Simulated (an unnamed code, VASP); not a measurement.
**One calculation of GaN, two programs**

Contents of INCAR:

```
SYSTEM = GaN
PREC     = Accurate       ! precision mode
ENCUT    = 600            ! plane-wave cutoff, eV
EDIFF    = 1E-7           ! SCF threshold, eV
ISMEAR   = 0              ! smearing method
SIGMA    = 0.02           ! smearing width, eV
LREAL    = .FALSE.        ! projectors in reciprocal space
LASPH    = .TRUE.         ! aspherical terms in the spheres
NELM     = 60             ! most SCF steps
ALGO     = Normal         ! electronic algorithm
ISIF     = 3              ! what is computed and relaxed
LWAVE    = .FALSE.        ! write WAVECAR
LCHARG   = .FALSE.        ! write CHGCAR
GGA      = PE             ! functional
IBRION   = 2              ! ionic algorithm
NSW      = 100            ! ionic steps
EDIFFG   = -0.01          ! ionic threshold
```

The input KPOINTS:

```
regular mesh
0
G
  12 12 12
  0 0 0
```

The input POSCAR:

```
GaN
1.0
    1.5966610287      0.9218326747      5.5949467112
   -1.5966610287      0.9218326747      5.5949467112
    0.0000000000     -1.8436653494      5.5949467112
Ga N
2 2
Direct
    0.5737571079      0.5737571079      0.5737571079
    0.4262428921      0.4262428921      0.4262428921
    0.0453515210      0.0453515210      0.0453515210
    0.9546484790      0.9546484790      0.9546484790
```

Input for the unnamed code:

```yaml
crystal:
  lattice:
    - [1.5966610287, 0.9218326747, 5.5949467112]
    - [-1.5966610287, 0.9218326747, 5.5949467112]
    - [0.0, -1.8436653494, 5.5949467112]
  atoms:
    - { symbol: Ga, position: [0.5737571079, 0.5737571079, 0.5737571079] }
    - { symbol: Ga, position: [0.4262428921, 0.4262428921, 0.4262428921] }
    - { symbol: "N", position: [0.045351521, 0.045351521, 0.045351521] }
    - { symbol: "N", position: [0.954648479, 0.954648479, 0.954648479] }
basis:
  ecutwfc: 420
kpoints:
  mp_grid: { grid: [12, 12, 12] }
hamiltonian:
  xc: pbe
scf:
  occupations: { method: gaussian, width: 0.02 }
output:
  forces: true
  stress: true
  eigenvalues: true
relax:
  adjacent_minimum: "off"
  f_tol: 0.01
  max_steps: 80
  cell: { stress_tol: 0.05 }
```

Change from the starting cell: the structure that the rattled cell fell into.

Alike in both runs: task relaxation of cell and atoms; functional PBE; k mesh 12 × 12 × 12; occupations gaussian, width 0.02 eV; no spin polarisation.

|  | VASP | unnamed code |
| --- | --- | --- |
| version | VASP 6.6.1 | unnamed code |
| potentials or method | VASP PAW PBE potentials, release 64 (Ga_d, N) | scalar-relativistic, plane waves, PAW |
| plane-wave cutoff (eV) | 600 | 420 |
| valence electrons in the cell | 36 | 36 |

VASP gave:

```
gap on the k mesh at the Fermi level, each at its own relaxed structure (eV)  : 0.86
relaxed volume (Å³/atom)                                                      : 12.34
relaxed length of the cell vector where the two differ most in proportion (Å) : 5.888
```

Question: Estimate the unnamed code's values.

Answer: gap on the k mesh at the Fermi level, each at its own relaxed structure (eV): 0.85; relaxed volume (Å³/atom): 12.34; relaxed length of the cell vector where the two differ most in proportion (Å): 5.889.

Time and hardware:

|  | unnamed code | VASP |
| --- | --- | --- |
| wall time | 89 s | not given |
| run on | 1 thread | 1 core |
| processor | Arm Neoverse V1 | Intel Xeon Platinum 8559C (Emerald Rapids) |
| launch command | `dft run input.yaml --threads 1 --pin off --max-ram 2560MiB --backend cpu --events-out ev --progress --plain --runs-dir out` | `mpirun -np 1 vasp_std > vasp.out` |

Each time is that of a single run on a host shared with other jobs, which can slow it. The unnamed code's time covers its whole relaxation, of 8 steps. The unnamed code was a development build.
